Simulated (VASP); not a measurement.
# LaOsN3 (Pm-3m) in VASP: a series of runs

The runs below take LaOsN3 through single point, with LDA+U.

Everything below comes from runs of VASP 6.6.1. Logs are shortened: lines on timing, memory, paths and dates and some standing lists are left out, and cuts for length are marked.

## Step 1: The cell of the first run

The structure is cubic, space group Pm-3m (No. 221). Conventional cell: a = 3.951 Å, b = 3.951 Å, c = 3.951 Å, α = 90.00°, β = 90.00°, γ = 90.00°. Within 3.7 Å of La (site symmetry m-3m) lie 12 N at 2.79 Å and 8 Os at 3.42 Å. Within 2.6 Å of N (site symmetry 4/mmm) lie 2 Os at 1.98 Å. Within 2.6 Å of Os (site symmetry m-3m) lie 6 N at 1.98 Å.

## Step 2: Single point, LDA+U, collinear spin

Contents of INCAR:

```
SYSTEM = LaOsN3
PREC = Accurate
ENCUT = 600
EDIFF = 1E-6
ISMEAR = 0
SIGMA = 0.05
LREAL = .FALSE.
LASPH = .TRUE.
NELM = 200
ALGO = Normal
ISIF = 2
LWAVE = .FALSE.
LCHARG = .FALSE.
ISPIN = 2
MAGMOM = 0 0.01 0.01 0.01 0.03
LORBIT = 11
LMAXMIX = 6
LDAU = .TRUE.
LDAUTYPE = 2
LDAUL = -1 -1 2
LDAUU = 0 0 3
LDAUJ = 0 0 0
LDAUPRINT = 1
NBANDS = 29
GGA_COMPAT = .FALSE.
```

Contents of KPOINTS:

```
Automatic mesh
0
G
  5 5 5
  0 0 0
```

Contents of POSCAR:

```
LaOsN3
1.0
    3.9505559200      0.0000000000      0.0000000000
    0.0000000000      3.9505559200      0.0000000000
    0.0000000000      0.0000000000      3.9505559200
La N Os
1 3 1
Direct
    0.5000000000      0.5000000000      0.5000000000
    0.5000000000      0.0000000000      0.0000000000
    0.0000000000      0.5000000000      0.0000000000
    0.0000000000      0.0000000000      0.5000000000
    0.0000000000      0.0000000000      0.0000000000
```

Potentials or basis: VASP PAW LDA potentials, release 64 (La, N, Os).

Started as:

```
$ cat potpaw_LDA.64/La/POTCAR potpaw_LDA.64/N/POTCAR potpaw_LDA.64/Os/POTCAR > POTCAR
$ mpirun -np 1 vasp_std > vasp.out
```

OUTCAR:

```text
SYSTEM = LaOsN3
   PREC = Accurate
   ENCUT = 600
   EDIFF = 1E-6
   ISMEAR = 0
   LREAL = .FALSE.
   LASPH = .TRUE.
   NELM = 200
   ISIF = 2
   ISPIN = 2
   LORBIT = 11

 ion  position               nearest neighbor table
   1  0.500  0.500  0.500-   5 3.42   5 3.42   5 3.42   5 3.42   5 3.42   5 3.42   5 3.42   5 3.42

   2  0.500  0.000  0.000-   5 1.98   5 1.98
   3  0.000  0.500  0.000-   5 1.98   5 1.98
   4  0.000  0.000  0.500-   5 1.98   5 1.98
   5  0.000  0.000  0.000-   2 1.98   3 1.98   4 1.98   4 1.98   3 1.98   2 1.98   1 3.42   1 3.42
                             1 3.42   1 3.42   1 3.42   1 3.42   1 3.42   1 3.42

  LATTYP: Found a simple cubic cell.
 ALAT       =     3.9505559200

  Lattice vectors:

 A1 = (   3.9505559200,   0.0000000000,   0.0000000000)
 A2 = (   0.0000000000,   3.9505559200,   0.0000000000)
 A3 = (   0.0000000000,   0.0000000000,   3.9505559200)

Analysis of symmetry for initial positions (statically):
=====================================================================
 Subroutine PRICEL returns:
 Original cell was already a primitive cell.

 Routine SETGRP: Setting up the symmetry group for a
 simple cubic supercell.

 Subroutine GETGRP returns: Found 48 space group operations
 (whereof 48 operations were pure point group operations)
 out of a pool of 48 trial point group operations.

The static configuration has the point symmetry O_h .

Analysis of symmetry for dynamics (positions and initial velocities):
=====================================================================
 Subroutine PRICEL returns:
 Original cell was already a primitive cell.

 Routine SETGRP: Setting up the symmetry group for a
 simple cubic supercell.

 Subroutine GETGRP returns: Found 48 space group operations
 (whereof 48 operations were pure point group operations)
 out of a pool of 48 trial point group operations.

The dynamic configuration has the point symmetry O_h .

Analysis of structural, dynamic, and magnetic symmetry:
=====================================================================
 Subroutine PRICEL returns:
 Original cell was already a primitive cell.

 Routine SETGRP: Setting up the symmetry group for a
 simple cubic supercell.

 Subroutine GETGRP returns: Found 48 space group operations
 (whereof 48 operations were pure point group operations)
 out of a pool of 48 trial point group operations.

The overall configuration has the point symmetry O_h .

 Subroutine INISYM returns: Found 48 space group operations
 (whereof 48 operations are pure point group operations),
 and found     1 'primitive' translations

----------------------------------------------------------------------------------------

                                     Primitive cell

  volume of cell :      61.6559

  direct lattice vectors                    reciprocal lattice vectors
     3.950555920  0.000000000  0.000000000     0.253128932  0.000000000  0.000000000
     0.000000000  3.950555920  0.000000000     0.000000000  0.253128932  0.000000000
     0.000000000  0.000000000  3.950555920     0.000000000  0.000000000  0.253128932

  length of vectors
     3.950555920  3.950555920  3.950555920     0.253128932  0.253128932  0.253128932

  position of ions in fractional coordinates (direct lattice)
     0.500000000  0.500000000  0.500000000
     0.500000000  0.000000000  0.000000000
     0.000000000  0.500000000  0.000000000
     0.000000000  0.000000000  0.500000000
     0.000000000  0.000000000  0.000000000

  ion indices of the primitive-cell ions
   primitive index   ion index
                 1           1
                 2           2
                 3           3
                 4           4
                 5           5

----------------------------------------------------------------------------------------

 KPOINTS: Automatic mesh

Automatic generation of k-mesh.
 Grid dimensions read from file:
 generate k-points for:    5    5    5

 Generating k-lattice:

  Cartesian coordinates                     Fractional coordinates (reciprocal lattice)
     0.050625786  0.000000000  0.000000000     0.200000000  0.000000000  0.000000000
     0.000000000  0.050625786  0.000000000     0.000000000  0.200000000  0.000000000
[... 36 lines left out ...]
   ICHARG =      2    charge: 1-file 2-atom 10-const
   ISPIN  =      2    spin polarized calculation?
   LNONCOLLINEAR =      F non collinear calculations
   LSORBIT =      F    spin-orbit coupling
   LASPH  =      T    aspherical Exc in radial PAW
   ENCUT  =  600.0 eV  44.10 Ry    6.64 a.u.   7.89  7.89  7.89*2*pi/ulx,y,z
   NELM   =    200;   NELMIN=  2; NELMDL= -5     # of ELM steps
   EDIFF  = 0.1E-05   stopping-criterion for ELM
   LREAL  =      F    real-space projection
   EDIFFG = 0.1E-04   stopping-criterion for IOM
   NSW    =      0    number of steps for IOM
   IBRION =     -1    ionic relax: 0-MD 1-quasi-New 2-CG
   NFREE  =      0    steps in history (QN), initial steepest desc. (CG)
[... 62 lines left out ...]
  o =  0.6206  v =  0.0000 -0.0000 -0.0011  0.0000  1.0000  0.0000  0.0000  0.0000  0.0000  0.0000      0.0000  0.0000  0.0000  0.0000  0.0000  0.0000  0.0000  0.0000  0.0000  0.0000
  o =  0.6601  v =  0.0000  0.0000  0.0000  0.0000  0.0000  0.0000  0.0043 -0.0000 -1.0000  0.0000      0.0000  0.0000  0.0000  0.0000  0.0000  0.0000  0.0000  0.0000  0.0000  0.0000
  o =  0.6601  v =  0.0000  0.0000  0.0000  0.0000  0.0000  0.0000  1.0000  0.0000  0.0043  0.0000      0.0000  0.0000  0.0000  0.0000  0.0000  0.0000  0.0000  0.0000  0.0000  0.0000
  o =  0.6601  v =  0.0000  0.0000  0.0000  0.0000  0.0000  1.0000  0.0000  0.0000  0.0000  0.0000      0.0000  0.0000  0.0000  0.0000  0.0000  0.0000  0.0000  0.0000  0.0000  0.0000
  o =  0.6827  v =  0.0000  0.0120  0.0000 -0.9999  0.0000  0.0000  0.0000  0.0000  0.0000  0.0000      0.0000  0.0000  0.0000  0.0000  0.0000  0.0000  0.0000  0.0000  0.0000  0.0000
  o =  0.6827  v =  0.0000  0.9999 -0.0000  0.0120  0.0000  0.0000  0.0000  0.0000  0.0000  0.0000      0.0000  0.0000  0.0000  0.0000  0.0000  0.0000  0.0000  0.0000  0.0000  0.0000
  o =  0.6827  v =  1.0000  0.0000  0.0000  0.0000  0.0000  0.0000  0.0000  0.0000  0.0000  0.0000      0.0000  0.0000  0.0000  0.0000  0.0000  0.0000  0.0000  0.0000  0.0000  0.0000

 number of electron      34.0000010 magnetization       0.1255294

 Free energy of the ion-electron system (eV)
  ---------------------------------------------------
  ext. energy  EPLUGINS =         0.00000000
  ---------------------------------------------------
  free energy    TOTEN  =       -44.59639549 eV

  energy without entropy =      -44.59077196  energy(sigma->0) =      -44.59358373

 E-fermi :   8.6132     XC(G=0): -12.3795

 val. band max:        8.6038643388   @ k =   0.2000   0.0000   0.0000
 cond. band min:       8.6147262673   @ k =   0.4000   0.2000   0.2000
 fundamental gap:      0.0108619285
 Fermi energy:         8.6132345751

 spin component 1

 k-point     1 :       0.0000    0.0000    0.0000
  band No.  band energies     occupation
      1     -23.0262      1.00000
      2      -7.1655      1.00000
      3      -6.7239      1.00000
      4      -6.7239      1.00000
      5      -6.7239      1.00000
      6      -5.7052      1.00000
[... 309 lines left out ...]
     28      13.6113      0.00000
     29      13.6113      0.00000
 Fermi energy:         8.6132345751

 spin component 2

 k-point     1 :       0.0000    0.0000    0.0000
  band No.  band energies     occupation
      1     -23.0243      1.00000
      2      -7.1411      1.00000
      3      -6.7213      1.00000
      4      -6.7213      1.00000
      5      -6.7213      1.00000
      6      -5.6776      1.00000
[... 309 lines left out ...]
     28      13.6217      0.00000
     29      13.6217      0.00000

------------------------ aborting loop because EDIFF is reached ----------------------------------------

  FORCE on cell =-STRESS in cart. coord.  units (eV):
  Direction    XX          YY          ZZ          XY          YZ          ZX
  --------------------------------------------------------------------------------------
  -------------------------------------------------------------------------------------
  Total       -5.5809903     -5.5809903     -5.5809903      0.0000000      0.0000000     -0.0000000
  in kB     -145.0264485   -145.0264485   -145.0264485      0.0000000      0.0000000     -0.0000000
  external PRESSURE =    -145.0264485 kB  Pullay stress =       0.0000000 kB

 VOLUME and BASIS-vectors are now :
 -----------------------------------------------------------------------------
  energy-cutoff  :      600.00
  volume of cell :       61.66
      direct lattice vectors                 reciprocal lattice vectors
     3.950555920  0.000000000  0.000000000     0.253128932  0.000000000  0.000000000
     0.000000000  3.950555920  0.000000000     0.000000000  0.253128932  0.000000000
     0.000000000  0.000000000  3.950555920     0.000000000  0.000000000  0.253128932

 POSITION                                       TOTAL-FORCE (eV/Angst)
 -----------------------------------------------------------------------------------
      1.97528      1.97528      1.97528         0.000000      0.000000      0.000000
      1.97528      0.00000      0.00000         0.000000      0.000000      0.000000
      0.00000      1.97528      0.00000         0.000000      0.000000      0.000000
      0.00000      0.00000      1.97528         0.000000      0.000000      0.000000
      0.00000      0.00000      0.00000         0.000000      0.000000      0.000000
 -----------------------------------------------------------------------------------
    total drift:                               -0.000000      0.000000     -0.000000

  FREE ENERGIE OF THE ION-ELECTRON SYSTEM (eV)
  ---------------------------------------------------
  free  energy   TOTEN  =       -44.5963954937 eV

  energy  without entropy=      -44.5907719647  energy(sigma->0) =      -44.59358373

 total charge

# of ion       s       p       d       f       tot
--------------------------------------------------
    1        2.014   5.661   0.583   0.255   8.512
    2        1.238   2.414   0.000   0.000   3.652
    3        1.238   2.414   0.000   0.000   3.652
    4        1.238   2.414   0.000   0.000   3.652
    5        0.671   1.073   6.401   0.000   8.145
--------------------------------------------------
tot          6.399  13.977   6.984   0.255  27.614

 magnetization (x)

# of ion       s       p       d       f       tot
--------------------------------------------------
    1       -0.000   0.001   0.001   0.001   0.003
    2        0.000   0.014   0.000   0.000   0.015
    3        0.000   0.014   0.000   0.000   0.015
    4        0.000   0.014   0.000   0.000   0.015
    5        0.001   0.001   0.068   0.000   0.069
--------------------------------------------------
tot          0.002   0.044   0.069   0.001   0.116
```

Run time: 36 s. Hardware: 1 thread of Intel Xeon 8481C, shared host; peak memory 0.2 GiB.

Results:

```
Free energy                                           : -44.5964 eV
Pressure                                              : -14.5 GPa
Net moment                                            : 0.13 μB per cell
Site moments                                          : La +0.00; N +0.01; Os +0.07 μB
Valence electrons inside the program's atomic spheres : La 8.51; N 3.65; Os 8.14
```

Levels at points of the mesh, in eV from the Fermi level:
Spin up:
```csv
k point,band 15,band 16,band 17,band 18,band 19,band 20
"(0.00, 0.00, 0.00)",-1.89,-1.89,-0.35,-0.35,-0.35,0.93
```
Spin down:
| k point | band 13 | band 14 | band 15 | band 16 | band 17 | band 18 | band 19 | band 20 | band 21 | band 22 |
| --- | --- | --- | --- | --- | --- | --- | --- | --- | --- | --- |
| (0.00, 0.00, 0.00) | -3.34 | -1.86 | -1.86 | -1.86 | -0.33 | -0.33 | -0.33 | 0.95 | 0.95 | 2.83 |

Eigenvalues of the final occupation matrices:
| site | spin | trace | eigenvalues |
| --- | --- | --- | --- |
| site 5 d | 1 | 3.29 | 0.62 0.62 0.68 0.68 0.68 |
| site 5 d | 2 | 3.22 | 0.62 0.62 0.66 0.66 0.66 |

Caveat: the cell stands under tension; spin-orbit coupling is left out, which moves the levels of the heavy elements.

## Step 3: Single point, LDA+U, collinear spin

Contents of INCAR:

```
SYSTEM = LaOsN3
  PREC = Accurate
  ENCUT = 600
  EDIFF = 1E-6
  ISMEAR = 0
  SIGMA = 0.05
  LREAL = .FALSE.
  LASPH = .TRUE.
  NELM = 200
  ALGO = Normal
  ISIF = 2
  LWAVE = .FALSE.
  LCHARG = .FALSE.
  ISPIN = 2
  MAGMOM = 0 -0.01 -0.01 -0.01 -0.03
  LORBIT = 11
  LMAXMIX = 6
  LDAU = .TRUE.
  LDAUTYPE = 2
  LDAUL = -1 -1 2
  LDAUU = 0 0 3
  LDAUJ = 0 0 0
  LDAUPRINT = 1
  NBANDS = 29
  GGA_COMPAT = .FALSE.
```

KPOINTS is that of step 2.

POSCAR is that of step 2.

Potentials or basis: VASP PAW LDA potentials, release 64 (La, N, Os).

Started as:

```
$ cat potpaw_LDA.64/La/POTCAR potpaw_LDA.64/N/POTCAR potpaw_LDA.64/Os/POTCAR > POTCAR
$ mpirun -np 1 vasp_std > vasp.out
```

Run time: 41 s. Hardware: 1 thread of Intel Xeon 8481C, shared host; peak memory 0.2 GiB.

The run converged. Its results:

```
Free energy                                           : -44.5962 eV
Pressure                                              : -14.5 GPa
Band gap on the k mesh                                : zero (filled and empty bands overlap)
Net moment                                            : 0.00 μB per cell
Valence electrons inside the program's atomic spheres : La 8.51; N 3.65; Os 8.14
```

Levels at points of the mesh, in eV from the Fermi level:
Spin up:
| k point | band 14 | band 15 | band 16 | band 17 | band 18 | band 19 | band 20 | band 21 |
| --- | --- | --- | --- | --- | --- | --- | --- | --- |
| (0.00, 0.00, 0.00) | -1.87 | -1.87 | -1.87 | -0.33 | -0.33 | -0.33 | 0.95 | 0.95 |
Spin down:
```csv
k point,band 13,band 14,band 15,band 16,band 17,band 18,band 19,band 20,band 21,band 22
"(0.00, 0.00, 0.00)",-3.38,-1.87,-1.87,-1.87,-0.33,-0.33,-0.33,0.95,0.95,2.82
```

Eigenvalues of the final occupation matrices:
```csv
site,spin,trace,eigenvalues
site 5 d,1,3.26,0.62 0.62 0.67 0.67 0.67
site 5 d,2,3.25,0.62 0.62 0.67 0.67 0.67
```

Caveat: the cell stands under tension; spin-orbit coupling is left out, which moves the levels of the heavy elements.

## Step 4: Single point, LDA+U, collinear spin, zero start

Contents of INCAR:

```
SYSTEM = LaOsN3
ALGO = Normal ; EDIFF = 1E-6
ENCUT = 600 ; GGA = CA
GGA_COMPAT = .FALSE. ; ISIF = 2
ISMEAR = 0 ; ISPIN = 2
LASPH = .TRUE. ; LCHARG = .FALSE.
LDAU = .TRUE. ; LDAUJ = 0 0 0
LDAUL = -1 -1 2 ; LDAUPRINT = 1
LDAUTYPE = 2 ; LDAUU = 0 0 3
LMAXMIX = 6 ; LORBIT = 11
LREAL = .FALSE. ; LWAVE = .FALSE.
MAGMOM = 0 0 0 0 0 ; NBANDS = 29
NELM = 200 ; PREC = Accurate
SIGMA = 0.05
```

Contents of KPOINTS:

```
k-points
0
G
  5 5 5
  0 0 0
```

POSCAR is that of step 3.

Started as:

```
$ cat potpaw_LDA.64/La/POTCAR potpaw_LDA.64/N/POTCAR potpaw_LDA.64/Os/POTCAR > POTCAR
$ mpirun -np 1 vasp_std > vasp.out
```

It took 71 s on 1 thread of Intel Xeon 8481C, shared host; peak memory 0.2 GiB.

Results (log left out):

```yaml
Free_energy: -44.5962 eV
Pressure: -14.5 GPa
Band_gap_on_the_k_mesh: zero (filled and empty bands overlap)
Net_moment: 0.00 μB per cell
Valence_electrons_inside_the_program's_atomic_spheres: La 8.51; N 3.65; Os 8.14
```

Levels at points of the mesh, in eV from the Fermi level:
Spin up:
| k point | band 14 | band 15 | band 16 | band 17 | band 18 | band 19 | band 20 | band 21 |
| --- | --- | --- | --- | --- | --- | --- | --- | --- |
| (0.00, 0.00, 0.00) | -1.87 | -1.87 | -1.87 | -0.33 | -0.33 | -0.33 | 0.95 | 0.95 |
Spin down:
```
           k point  band 15  band 16  band 17  band 18  band 19  band 20
(0.00, 0.00, 0.00)    -1.87    -1.87    -0.33    -0.33    -0.33     0.95
```

Eigenvalues of the final occupation matrices:
```tsv
site	spin	trace	eigenvalues
site 5 d	1	3.25	0.62 0.62 0.67 0.67 0.67
site 5 d	2	3.26	0.62 0.62 0.67 0.67 0.67
```

Caveat: the cell stands under tension; spin-orbit coupling is left out, which moves the levels of the heavy elements.

## Step 5: Single point, LDA+U, collinear spin

Contents of INCAR:

```
PREC = Accurate
ENCUT = 600
EDIFF = 1E-6
ISMEAR = 0
SIGMA = 0.05
LREAL = F
LASPH = T
NELM = 200
ALGO = Normal
ISIF = 2
LWAVE = F
LCHARG = F
ISPIN = 2
MAGMOM = 0 0 0 0 2
LORBIT = 11
LMAXMIX = 6
LDAU = T
LDAUTYPE = 2
LDAUL = -1 -1 2
LDAUU = 0 0 3
LDAUJ = 0 0 0
LDAUPRINT = 1
NBANDS = 29
GGA_COMPAT = F
```

Contents of KPOINTS:

```
Automatic mesh
0
Gamma
  5 5 5
```

POSCAR is that of step 4.

Started as:

```
$ cat potpaw_LDA.64/La/POTCAR potpaw_LDA.64/N/POTCAR potpaw_LDA.64/Os/POTCAR > POTCAR
$ mpirun -np 1 vasp_std > vasp.out
```

It took 71 s on 1 thread of Intel Xeon 8481C, shared host; peak memory 0.2 GiB.

Results (log left out):

- Free energy: -44.5964 eV
- Pressure: -14.5 GPa
- Net moment: 0.12 μB per cell
- Site moments: La +0.00; N +0.01; Os +0.07 μB
- Valence electrons inside the program's atomic spheres: La 8.51; N 3.65; Os 8.14

Levels at points of the mesh, in eV from the Fermi level:
Spin up:
| k point | band 14 | band 15 | band 16 | band 17 | band 18 | band 19 | band 20 | band 21 |
| --- | --- | --- | --- | --- | --- | --- | --- | --- |
| (0.00, 0.00, 0.00) | -1.89 | -1.89 | -1.89 | -0.35 | -0.35 | -0.35 | 0.93 | 0.93 |
Spin down:
| k point | band 15 | band 16 | band 17 | band 18 | band 19 | band 20 |
| --- | --- | --- | --- | --- | --- | --- |
| (0.00, 0.00, 0.00) | -1.86 | -1.86 | -0.33 | -0.33 | -0.33 | 0.95 |

Eigenvalues of the final occupation matrices:
```tsv
site	spin	trace	eigenvalues
site 5 d	1	3.29	0.62 0.62 0.68 0.68 0.68
site 5 d	2	3.22	0.62 0.62 0.66 0.66 0.66
```

Caveat: the cell stands under tension; spin-orbit coupling is left out, which moves the levels of the heavy elements.

The gap in the log of VASP goes by the Fermi energy; the results here count the filled bands.